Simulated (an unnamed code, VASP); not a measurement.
## VSbS4 in VASP and in the unnamed code

```xyz
6
Lattice="0.0000 3.8122 3.8122 3.8122 0.0000 3.8122 3.8122 3.8122 0.0000" Properties=species:S:1:pos:R:3 pbc="T T T"
V     5.7183    5.7183    5.7183
Sb    0.0000    0.0000    0.0000
S     4.7537    4.7537    2.8707
S     2.8707    4.7537    4.7537
S     2.8707    2.8707    2.8707
S     4.7537    2.8707    4.7537
```

Change from the starting cell: species swapped into the ErInCu4 type (F-43m, No. 216).

Alike in both runs: functional PBE; k mesh 4 × 4 × 4; occupations gaussian, width 0.1 eV; collinear spin.

The unnamed code relaxed the structure, and its values are those at the end. VASP's run is a single point on that final structure, the one shown.

```csv
,VASP,unnamed code
version,VASP 6.6.1,unnamed code
potentials or method,"VASP PAW PBE potentials, release 64 (V_sv, Sb, S)","scalar-relativistic, plane waves, PAW"
plane-wave cutoff (eV),520,420
valence electrons in the cell,42,52
```

|  | VASP | unnamed code | unnamed code less VASP |
| --- | --- | --- | --- |
| gap on the k mesh at the Fermi level (eV) | none | none | - |
| pressure (GPa) | -3.2 | -0.1 | +3.12 |
| rms of the force components (eV/Å) | 0.010 | 0.017 | +0.0073 |
| net moment per atom (μB) | 0.03 | 0.42 | +0.390 |
| size of the moment on the site where the two differ most (μB) | 0.00 | 2.72 | +2.717 |

The net moments are unlike, so the other rows may belong to different states. Site moments also hang on the region over which each program counts them. A gap of «none» marks a metal or a gap that the smearing closes. VASP's potentials hold 42 valence electrons a cell and the unnamed code's 52, so a difference there can come from the potentials and not from the codes.

Spin-orbit coupling is off throughout.

Time and hardware:

|  | VASP | unnamed code |
| --- | --- | --- |
| wall time | not given | 22 s |
| run on | 1 core | 1 thread |
| processor | AMD EPYC 9R45 (Zen 5) | Intel Xeon Platinum 8488C (Sapphire Rapids) |
| launch command | `mpirun -np 1 vasp_std > vasp.out` | `dft run input.yaml --threads 1 --pin off --max-ram 2560MiB --backend cpu --events-out ev --progress --plain --runs-dir out` |

Each time is that of a single run on a shared host, so it is rough. The unnamed code's time covers its whole relaxation, of 4 steps. The unnamed code was a development build. These times show the scale of the cost.
